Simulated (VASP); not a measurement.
Here is a VASP 6.6.1 calculation.

Contents of INCAR:

```
SYSTEM = BaH4
ALGO = Normal
EDIFF = 1E-6
ENCUT = 500
GGA = PE
GGA_COMPAT = .False.
ISIF = 2
ISMEAR = 0
LASPH = .True.
LCHARG = .False.
LREAL = .False.
LWAVE = .False.
NBANDS = 15
NELM = 120
PREC = Accurate
SIGMA = 0.01
```

Contents of KPOINTS:

```
k-points
0
Gamma
  6 6 6
  0 0 0
```

The input POSCAR:

```
BaH4
1.0
    2.2909207915      1.3226637357      3.5344062006
   -2.2909207915      1.3226637357      3.5344062006
    0.0000000000     -2.6453274713      3.5344062006
Ba H
1 4
Direct
    0.0000000000      0.0000000000      0.0000000000
    0.5363357200      0.5363357200      0.5363357200
    0.4636642800      0.4636642800      0.4636642800
    0.2592038632      0.2592038632      0.2592038632
    0.7407961368      0.7407961368      0.7407961368
```

Potentials or basis: VASP PAW PBE potentials, release 64 (Ba_sv, H).

Launch:

```console
$ cat potpaw_PBE.64/Ba_sv/POTCAR potpaw_PBE.64/H/POTCAR > POTCAR
$ mpirun -np 1 vasp_std > vasp.out
```

Task: What does it give for the largest force?

Result: 0.017 eV/Å.

Task: What does it give for the pressure?

Result: 0.3 GPa.

Task: Estimate the band gap on the k mesh.

Result: 2.49 eV (least direct gap 2.90 eV).

Forces in eV/Å, atoms in the order of the input:
```
Ba   0.000  0.000  0.000
H    0.000  0.000 -0.017
H    0.000  0.000  0.017
H    0.000  0.000  0.000
H    0.000  0.000  0.000
```

Caveat: spin-orbit coupling is left out, which moves the levels of the heavy elements. A k mesh can miss the band edges.

The PBE single point behind this (5 atoms in its input) took 18 s of wall time on one MPI rank of Intel Xeon (Emerald Rapids). The host was shared with other jobs, which can slow a run.
